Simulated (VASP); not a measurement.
Runs of VASP 6.6.1 on TePb. It takes space group Fm-3m (No. 225, cubic). Conventional cell: a = 6.536 Å, b = 6.536 Å, c = 6.536 Å, α = 90.00°, β = 90.00°, γ = 90.00°. Te (site symmetry m-3m) has 6 Pb at 3.27 Å within 4.3 Å. Within 4.3 Å of Pb (site symmetry m-3m) lie 6 Te at 3.27 Å. 

```tsv
level	potentials or basis	k mesh	cutoff (eV)	gap on the mesh (eV)	pressure (GPa)
PBE	VASP PAW PBE potentials, release 64 (Te, Pb_d)	8 × 8 × 8	500	0.80	0.6
LDA	VASP PAW LDA potentials, release 64 (Te, Pb_d)	2 × 2 × 2	500	0.50	(a)
r2SCAN	VASP PAW PBE potentials, release 64 (Te, Pb_d)	4 × 4 × 4	550	(b)	0.0
PBE	VASP PAW PBE potentials, release 64 (Te, Pb_d)	6 × 6 × 6	500	0.80	0.6
r2SCAN	VASP PAW PBE potentials, release 64 (Te, Pb_d)	2 × 2 × 2	550	1.01	6.5
PBEsol	VASP PAW PBE potentials, release 64 (Te, Pb_d)	2 × 2 × 2	500	0.57	(c)
PBE	VASP PAW PBE potentials, release 64 (Te, Pb_d)	4 × 4 × 4	500	0.80	0.6
```

Alike in all rows: no spin polarisation; cell a = 4.621 Å, angles 60.0°, 2 atoms; smearing gaussian 0.01 eV.

Estimate the missing entries.

(a) 3.7; (b) 1.09; (c) 4.9.

Caveats: some runs use coarse meshes; spin-orbit coupling is left out, which moves the levels of the heavy elements; the PAW data sets were made with another functional, which shifts forces and pressure a little (at least some runs).

A k mesh can miss the band edges, and the runs leave out spin-orbit coupling on Pb, Te.

Wall times with 2 atoms in the input: LDA single point, 4.5 s; PBEsol single point, 6.1 s; PBE single point (3 runs), 9.7 to 27 s each; r2SCAN single point (2 runs), 23 to 47 s each. They ran on one MPI rank of AMD EPYC 7R13 (Zen 3). Launch command: `mpirun -np 1 vasp_std > vasp.out`. This isn't a like-for-like benchmark. The hosts were shared with other jobs.
